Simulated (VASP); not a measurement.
# C (Im-3m) in VASP: single point with LDA

Aim: the single point of C with LDA.

Everything below comes from runs of VASP 6.6.1. Logs are shortened: lines on timing, memory, paths and dates and some standing lists are left out, and cuts for length are marked.

## (1) The cell of the first run

It takes space group Im-3m (No. 229, cubic). Conventional cell: a = 2.119 Å, b = 2.119 Å, c = 2.119 Å, α = 90.00°, β = 90.00°, γ = 90.00°. C (site symmetry m-3m) has 14 C at 1.83 to 2.12 Å within 2.4 Å.

## (2) Single point, LDA

INCAR

```
PREC = Accurate
ENCUT = 600
EDIFF = 1E-6
ISMEAR = -1
SIGMA = 0.1
LREAL = F
LASPH = T
NELM = 120
ALGO = Normal
ISIF = 2
LWAVE = F
LCHARG = F
NBANDS = 8
GGA_COMPAT = F
```

KPOINTS

```
regular mesh
0
Gamma
  25 25 25
```

POSCAR

```
C
1.0
   -1.0593926912      1.0593926912      1.0593926912
    1.0593926912     -1.0593926912      1.0593926912
    1.0593926912      1.0593926912     -1.0593926912
C
1
Direct
    0.0000000000      0.0000000000      0.0000000000
```

Potentials or basis: VASP PAW LDA potentials, release 64 (C).

Run with:

```bash
cat potpaw_LDA.64/C/POTCAR > POTCAR
mpirun -np 1 vasp_std > vasp.out
```

OUTCAR:

```text
PREC = Accurate
   ENCUT = 600
   EDIFF = 1E-6
   ISMEAR = -1
   LREAL = F
   LASPH = T
   NELM = 120
   ISIF = 2

 ion  position               nearest neighbor table
   1  0.000  0.000  0.000-

  LATTYP: Found a body centered cubic cell.
 ALAT       =     2.1187853824

  Lattice vectors:

 A1 = (  -1.0593926912,   1.0593926912,   1.0593926912)
 A2 = (   1.0593926912,  -1.0593926912,   1.0593926912)
 A3 = (   1.0593926912,   1.0593926912,  -1.0593926912)

Analysis of symmetry for initial positions (statically):
=====================================================================
 Subroutine PRICEL returns:
 Original cell was already a primitive cell.

 Routine SETGRP: Setting up the symmetry group for a
 body centered cubic supercell.

 Subroutine GETGRP returns: Found 48 space group operations
 (whereof 48 operations were pure point group operations)
 out of a pool of 48 trial point group operations.

The static configuration has the point symmetry O_h .

Analysis of symmetry for dynamics (positions and initial velocities):
=====================================================================
 Subroutine PRICEL returns:
 Original cell was already a primitive cell.

 Routine SETGRP: Setting up the symmetry group for a
 body centered cubic supercell.

 Subroutine GETGRP returns: Found 48 space group operations
 (whereof 48 operations were pure point group operations)
 out of a pool of 48 trial point group operations.

The dynamic configuration has the point symmetry O_h .

 Subroutine INISYM returns: Found 48 space group operations
 (whereof 48 operations are pure point group operations),
 and found     1 'primitive' translations

----------------------------------------------------------------------------------------

                                     Primitive cell

  volume of cell :       4.7559

  direct lattice vectors                    reciprocal lattice vectors
    -1.059392691  1.059392691  1.059392691     0.000000000  0.471968519  0.471968519
     1.059392691 -1.059392691  1.059392691     0.471968519  0.000000000  0.471968519
     1.059392691  1.059392691 -1.059392691     0.471968519  0.471968519  0.000000000

  length of vectors
     1.834921966  1.834921966  1.834921966     0.667464281  0.667464281  0.667464281

[... 77 lines left out ...]
   NELM   =    120;   NELMIN=  2; NELMDL= -5     # of ELM steps
   EDIFF  = 0.1E-05   stopping-criterion for ELM
   LREAL  =      F    real-space projection
   EDIFFG = 0.1E-04   stopping-criterion for IOM
   NSW    =      0    number of steps for IOM
   IBRION =     -1    ionic relax: 0-MD 1-quasi-New 2-CG
   NFREE  =      0    steps in history (QN), initial steepest desc. (CG)
   ISIF   =      2    stress and relaxation
   ISYM   =      2    0-nonsym 1-usesym 2-fastsym
   POTIM  = 0.5000    time-step for ionic-motion
   TEBEG  =    0.0;   TEEND  =   0.0 temperature during run
   PSTRESS=    0.0 pullay stress
   NELECT =       4.0000    total number of electrons
   NUPDOWN=      -1.0000    fix difference up-down
   EMIN   =  10.00;   EMAX   =-10.00  energy-range for DOS
   EFERMI =   0.00;   METHOD = LEGACY
   ISMEAR =    -1;   SIGMA  =   0.10  broadening in eV -4-tet -1-fermi 0-gaus
   EFERMI_NEDOS =   21; number of points for ismear=-14 and -15
   IALGO  =     38    algorithm
   IMIX   =      4    mixing-type and parameters
     AMIX     =   0.40;   BMIX     =  1.00
     AMIX_MAG =   1.60;   BMIX_MAG =  1.00
  volume/ion in A,a.u.               =       4.76        32.09
  Fermi-wavevector in a.u.,A,eV,Ry     =   1.545318  2.920228 32.490817  2.388008
  Thomas-Fermi vector in A             =   2.650714
   LORBIT       =      0    0 simple, 1 ext, 2 COOP (PROOUT), +10 PAW based schemes
   GGA     = CA    functional components
   LHFCALC =     F    Hartree Fock is set to
   AEXX    =    0.0000 exact exchange contribution
   IVDW    =     0    specifies the selected vdW correction
   LEPSILON=     F    determine dielectric tensor
   LRPA    =     F    only Hartree local field effects (RPA)
 non-spin polarized calculation
  energy-cutoff  :      600.00
  volume of cell :        4.76
 maximum number of plane-waves:       167
   NGX =  7   NGY =  7   NGZ =  7

 number of electron       4.0000000 magnetization

 Free energy of the ion-electron system (eV)
  ---------------------------------------------------
  ext. energy  EPLUGINS =         0.00000000
  ---------------------------------------------------
  free energy    TOTEN  =        -5.35527753 eV

  energy without entropy =       -5.34558550  energy(sigma->0) =       -5.35043152

 E-fermi :  14.0585     XC(G=0): -14.8836

 val. band max:       14.0405223036   @ k =   0.2800   0.0800  -0.0000
 cond. band min:      14.0630650040   @ k =  -0.3200   0.3200   0.0800
 fundamental gap:      0.0225427004
 Fermi energy:        14.0585310525

 k-point     1 :       0.0000    0.0000    0.0000
  band No.  band energies     occupation
      1     -10.7057      2.00000
      2      26.4883      0.00000
      3      26.4883      0.00000
      4      26.4883      0.00000
      5      53.3081      0.00000
      6      53.3081      0.00000
      7      53.3081      0.00000
      8      58.2514      0.00000
[... 243 lines left out ...]
 k-point    24 :       0.4400    0.0400    0.0000
  band No.  band energies     occupation
      1       0.4478      2.00000
      2       5.8469      2.00000
      3      19.6921      0.00000
      4      23.9483      0.00000
      5      40.3598      0.00000
      6      41.3508      0.00000
      7      58.1564      0.00000
      8      58.7794      0.00000

 [... further k-points ...]

------------------------ aborting loop because EDIFF is reached ----------------------------------------

  FORCE on cell =-STRESS in cart. coord.  units (eV):
  Direction    XX          YY          ZZ          XY          YZ          ZX
  --------------------------------------------------------------------------------------
  -------------------------------------------------------------------------------------
  Total        3.2934212      3.2934212      3.2934212     -0.0000000     -0.0000000     -0.0000000
  in kB     1109.4990812   1109.4990812   1109.4990812     -0.0000000     -0.0000000     -0.0000000
  external PRESSURE =    1109.4990812 kB  Pullay stress =       0.0000000 kB

 VOLUME and BASIS-vectors are now :
 -----------------------------------------------------------------------------
  energy-cutoff  :      600.00
  volume of cell :        4.76
      direct lattice vectors                 reciprocal lattice vectors
    -1.059392691  1.059392691  1.059392691     0.000000000  0.471968519  0.471968519
     1.059392691 -1.059392691  1.059392691     0.471968519  0.000000000  0.471968519
     1.059392691  1.059392691 -1.059392691     0.471968519  0.471968519  0.000000000

 POSITION                                       TOTAL-FORCE (eV/Angst)
 -----------------------------------------------------------------------------------
      0.00000      0.00000      0.00000         0.000000      0.000000      0.000000
 -----------------------------------------------------------------------------------
    total drift:                                0.000000      0.000000      0.000000

  FREE ENERGIE OF THE ION-ELECTRON SYSTEM (eV)
  ---------------------------------------------------
  free  energy   TOTEN  =        -5.3552775344 eV

  energy  without entropy=       -5.3455854985  energy(sigma->0) =       -5.35043152
```

OSZICAR:

```text
N       E                     dE             d eps       ncg     rms          rms(c)
DAV:   1    -0.388713439466E+01   -0.38871E+01   -0.30389E+03  8248   0.574E+02
DAV:   2    -0.535844019903E+01   -0.14713E+01   -0.13997E+01  9496   0.308E+01
DAV:   3    -0.536116720878E+01   -0.27270E-02   -0.27264E-02  8176   0.139E+00
DAV:   4    -0.536116752874E+01   -0.31997E-06   -0.31933E-06 10344   0.139E-02
DAV:   5    -0.536116752728E+01    0.14587E-08   -0.17990E-10  8232   0.685E-05    0.181E+00
DAV:   6    -0.535670830962E+01    0.44592E-02   -0.29700E-03  7888   0.376E-01    0.109E+00
DAV:   7    -0.535529169540E+01    0.14166E-02   -0.44413E-03  7984   0.468E-01    0.849E-02
DAV:   8    -0.535527760482E+01    0.14091E-04   -0.48375E-05  8072   0.493E-02    0.698E-03
DAV:   9    -0.535527753443E+01    0.70388E-07   -0.54553E-07  7704   0.647E-03
   1 F= -.53552775E+01 E0= -.53504315E+01  d E =-.969204E-02
```

It took 13 s on 1 thread of Intel Xeon (Emerald Rapids), shared host; peak memory 0.12 GiB.

What came out:

```yaml
Free_energy: -5.3553 eV
Pressure: 110.9 GPa
Band_gap_on_the_k_mesh: zero (bands 2 and 3 overlap by 17.21 eV)
```

Caveat: the cell stands under pressure.

The gap in the log of VASP goes by the Fermi energy; the results here count the filled bands.